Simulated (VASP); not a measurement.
# Te2As (R-3m) in VASP: further runs

The runs below take Te2As through single point, relaxation of cell and atoms, with PBE.

All numbers are computed with VASP 6.6.1; they aren't measurements. Logs are shortened: lines on timing, memory, paths and dates and some standing lists are left out, and cuts for length are marked.

**1. The cell of the first run**

Symmetry: R-3m, No. 166, trigonal system. Conventional cell: a = 3.982 Å, b = 3.982 Å, c = 18.743 Å, α = 90.00°, β = 90.00°, γ = 120.00°. Within 3.8 Å of Te (site symmetry 3m) lie 3 As at 2.90 Å and 3 Te at 3.56 Å. Within 3.8 Å of As (site symmetry -3m) lie 6 Te at 2.90 Å.

**2. Single point, PBE**

Input file INCAR:

```
SYSTEM = Te2As
PREC = Accurate ; ENCUT = 500
EDIFF = 1E-6 ; ISMEAR = 0
SIGMA = 0.1 ; LREAL = .FALSE.
LASPH = .TRUE. ; NELM = 120
ALGO = Normal ; ISIF = 2
LWAVE = .FALSE. ; LCHARG = .FALSE.
GGA = PE ; NBANDS = 16
GGA_COMPAT = .FALSE.
```

Input file KPOINTS:

```
regular mesh
0
G
  6 6 6
  0 0 0
```

Input file POSCAR:

```
Te2As
1.0
    1.9908861896      1.1494386775      6.2478268451
   -1.9908861896      1.1494386775      6.2478268451
    0.0000000000     -2.2988773549      6.2478268451
Te As
2 1
Direct
    0.2390840065      0.2390840065      0.2390840065
    0.7609159935      0.7609159935      0.7609159935
    0.0000000000      0.0000000000      0.0000000000
```

Potentials or basis: VASP PAW PBE potentials, release 64 (Te, As).

Command:

```console
$ cat potpaw_PBE.64/Te/POTCAR potpaw_PBE.64/As/POTCAR > POTCAR
$ mpirun -np 1 vasp_std > vasp.out
```

OUTCAR:

```text
SYSTEM = Te2As
   PREC = Accurate
   ENCUT = 500
   EDIFF = 1E-6
   ISMEAR = 0
   LREAL = .FALSE.
   LASPH = .TRUE.
   NELM = 120
   ISIF = 2
   GGA = PE

 ion  position               nearest neighbor table
   1  0.239  0.239  0.239-   3 2.90   3 2.90   3 2.90   2 3.56   2 3.56   2 3.56
   2  0.761  0.761  0.761-   3 2.90   3 2.90   3 2.90   1 3.56   1 3.56   1 3.56
   3  0.000  0.000  0.000-   2 2.90   1 2.90   2 2.90   2 2.90   1 2.90   1 2.90

  LATTYP: Found a trigonal (rhomboedric) cell.
 ALAT       =     6.6573401130
 COS(alpha) =     0.8211366446

  Lattice vectors:

 A1 = (   1.9908861896,   1.1494386775,   6.2478268451)
 A2 = (  -1.9908861896,   1.1494386775,   6.2478268451)
 A3 = (   0.0000000000,  -2.2988773549,   6.2478268451)

Analysis of symmetry for initial positions (statically):
=====================================================================
 Subroutine PRICEL returns:
 Original cell was already a primitive cell.

 Routine SETGRP: Setting up the symmetry group for a
 trigonal (rhombohedral) supercell.

 Subroutine GETGRP returns: Found 12 space group operations
 (whereof 12 operations were pure point group operations)
 out of a pool of 12 trial point group operations.

The static configuration has the point symmetry D_3d.

Analysis of symmetry for dynamics (positions and initial velocities):
=====================================================================
 Subroutine PRICEL returns:
 Original cell was already a primitive cell.

 Routine SETGRP: Setting up the symmetry group for a
 trigonal (rhombohedral) supercell.

 Subroutine GETGRP returns: Found 12 space group operations
 (whereof 12 operations were pure point group operations)
 out of a pool of 12 trial point group operations.

The dynamic configuration has the point symmetry D_3d.

 Subroutine INISYM returns: Found 12 space group operations
 (whereof 12 operations are pure point group operations),
 and found     1 'primitive' translations

----------------------------------------------------------------------------------------

                                     Primitive cell

  volume of cell :      85.7852

  direct lattice vectors                    reciprocal lattice vectors
     1.990886190  1.149438678  6.247826845     0.251144441  0.144998311  0.053351884
    -1.990886190  1.149438678  6.247826845    -0.251144441  0.144998311  0.053351884
     0.000000000 -2.298877355  6.247826845     0.000000000 -0.289996622  0.053351884

  length of vectors
[... 87 lines left out ...]
   NSW    =      0    number of steps for IOM
   IBRION =     -1    ionic relax: 0-MD 1-quasi-New 2-CG
   NFREE  =      0    steps in history (QN), initial steepest desc. (CG)
   ISIF   =      2    stress and relaxation
   ISYM   =      2    0-nonsym 1-usesym 2-fastsym
   POTIM  = 0.5000    time-step for ionic-motion
   TEBEG  =    0.0;   TEEND  =   0.0 temperature during run
   PSTRESS=    0.0 pullay stress
   NELECT =      17.0000    total number of electrons
   NUPDOWN=      -1.0000    fix difference up-down
   EMIN   =  10.00;   EMAX   =-10.00  energy-range for DOS
   EFERMI =   0.00;   METHOD = LEGACY
   ISMEAR =     0;   SIGMA  =   0.10  broadening in eV -4-tet -1-fermi 0-gaus
   EFERMI_NEDOS =   21; number of points for ismear=-14 and -15
   IALGO  =     38    algorithm
   IMIX   =      4    mixing-type and parameters
     AMIX     =   0.40;   BMIX     =  1.00
     AMIX_MAG =   1.60;   BMIX_MAG =  1.00
  volume/ion in A,a.u.               =      28.60       192.97
  Fermi-wavevector in a.u.,A,eV,Ry     =   0.954451  1.803651 12.394591  0.910977
  Thomas-Fermi vector in A             =   2.083199
   LORBIT       =      0    0 simple, 1 ext, 2 COOP (PROOUT), +10 PAW based schemes
   GGA     = PE    functional components
   LHFCALC =     F    Hartree Fock is set to
   AEXX    =    0.0000 exact exchange contribution
   IVDW    =     0    specifies the selected vdW correction
   LEPSILON=     F    determine dielectric tensor
   LRPA    =     F    only Hartree local field effects (RPA)
 non-spin polarized calculation
 Gauss-broadening in eV      SIGMA  =   0.10
  energy-cutoff  :      500.00
  volume of cell :       85.79
 maximum number of plane-waves:      2200
 NGX is ok and might be reduce to    50

 number of electron      17.0000000 magnetization

 Free energy of the ion-electron system (eV)
  ---------------------------------------------------
  ext. energy  EPLUGINS =         0.00000000
  ---------------------------------------------------
  free energy    TOTEN  =       -10.70850649 eV

  energy without entropy =      -10.69911390  energy(sigma->0) =      -10.70381020

 E-fermi :   5.8696     XC(G=0):  -9.5568

 val. band max:        5.8453523666   @ k =   0.5000   0.5000   0.0000
 cond. band min:       5.8855804431   @ k =   0.5000   0.5000   0.1667
 fundamental gap:      0.0402280764
 Fermi energy:         5.8695869097

 k-point     1 :       0.0000    0.0000    0.0000
  band No.  band energies     occupation
      1      -7.8216      2.00000
      2      -4.9869      2.00000
      3      -3.1365      2.00000
      4       4.2366      2.00000
      5       4.5308      2.00000
      6       4.5308      2.00000
[... 433 lines left out ...]
      3      -3.9050      2.00000
      4       0.7613      2.00000
      5       1.9077      2.00000
      6       2.8328      2.00000
[... 8 lines left out ...]
     15      13.6168      0.00000
     16      15.0711      0.00000

 [... further k-points ...]

------------------------ aborting loop because EDIFF is reached ----------------------------------------

  FORCE on cell =-STRESS in cart. coord.  units (eV):
  Direction    XX          YY          ZZ          XY          YZ          ZX
  --------------------------------------------------------------------------------------
  -------------------------------------------------------------------------------------
  Total       -0.0976043     -0.0976043     -0.1406040      0.0000000     -0.0000000      0.0000000
  in kB       -1.8229175     -1.8229175     -2.6260055      0.0000000     -0.0000000      0.0000000
  external PRESSURE =      -2.0906135 kB  Pullay stress =       0.0000000 kB

 VOLUME and BASIS-vectors are now :
 -----------------------------------------------------------------------------
  energy-cutoff  :      500.00
  volume of cell :       85.79
      direct lattice vectors                 reciprocal lattice vectors
     1.990886190  1.149438678  6.247826845     0.251144441  0.144998311  0.053351884
    -1.990886190  1.149438678  6.247826845    -0.251144441  0.144998311  0.053351884
     0.000000000 -2.298877355  6.247826845     0.000000000 -0.289996622  0.053351884

 POSITION                                       TOTAL-FORCE (eV/Angst)
 -----------------------------------------------------------------------------------
      0.00000      0.00000      4.48127        -0.000000     -0.000000     -0.050418
      0.00000      0.00000     14.26221        -0.000000      0.000000      0.050418
      0.00000      0.00000      0.00000         0.000000     -0.000000      0.000000
 -----------------------------------------------------------------------------------
    total drift:                                0.000000      0.000000     -0.000000

  FREE ENERGIE OF THE ION-ELECTRON SYSTEM (eV)
  ---------------------------------------------------
  free  energy   TOTEN  =       -10.7085064941 eV

  energy  without entropy=      -10.6991138997  energy(sigma->0) =      -10.70381020
```

It took 1.9 min on 1 thread of Intel Xeon 8481C, shared host; peak memory 0.34 GiB.

What came out:

```
Free energy            : -10.7085 eV
Pressure               : -0.2 GPa
Largest force          : 0.050 eV/Å
Band gap on the k mesh : zero (an odd number of electrons rules out a gap without spin polarisation)
```

Forces on the atoms (eV/Å):
```
Te   0.000  0.000 -0.050
Te   0.000  0.000  0.050
As   0.000  0.000  0.000
```

Stress tensor (GPa, compression positive):
```
-0.18  0.00  0.00
 0.00 -0.18  0.00
 0.00  0.00 -0.26
```

Levels at points of the mesh, in eV from the Fermi level:
| k point | band 5 | band 6 | band 7 | band 8 | band 9 | band 10 | band 11 | band 12 | band 13 | band 14 |
| --- | --- | --- | --- | --- | --- | --- | --- | --- | --- | --- |
| (0.00, 0.00, 0.00) | -1.34 | -1.34 | -0.97 | -0.45 | -0.45 | 1.99 | 1.99 | 2.65 | 6.50 | 6.50 |
| (0.50, 0.00, 0.00) | -3.62 | -2.89 | -2.87 | -1.29 | -0.61 | 1.03 | 3.41 | 4.52 | 5.30 | 6.62 |
| (0.50, 0.50, 0.00) | -3.23 | -2.98 | -2.73 | -0.12 | -0.02 | 1.86 | 2.11 | 2.63 | 3.33 | 6.44 |
| (0.50, 0.50, 0.50) | -1.58 | -1.58 | 0.10 | 0.10 | 0.84 | 1.45 | 1.63 | 1.63 | 4.96 | 6.87 |

Caveat: spin-orbit coupling is left out, which moves the levels of the heavy elements; an odd number of electrons without spin polarisation forces a metal; a magnetic or distorted state may lie lower.

(Continued in part 2 of 2.)

The gap in the log of VASP goes by the Fermi energy; the results here count the filled bands.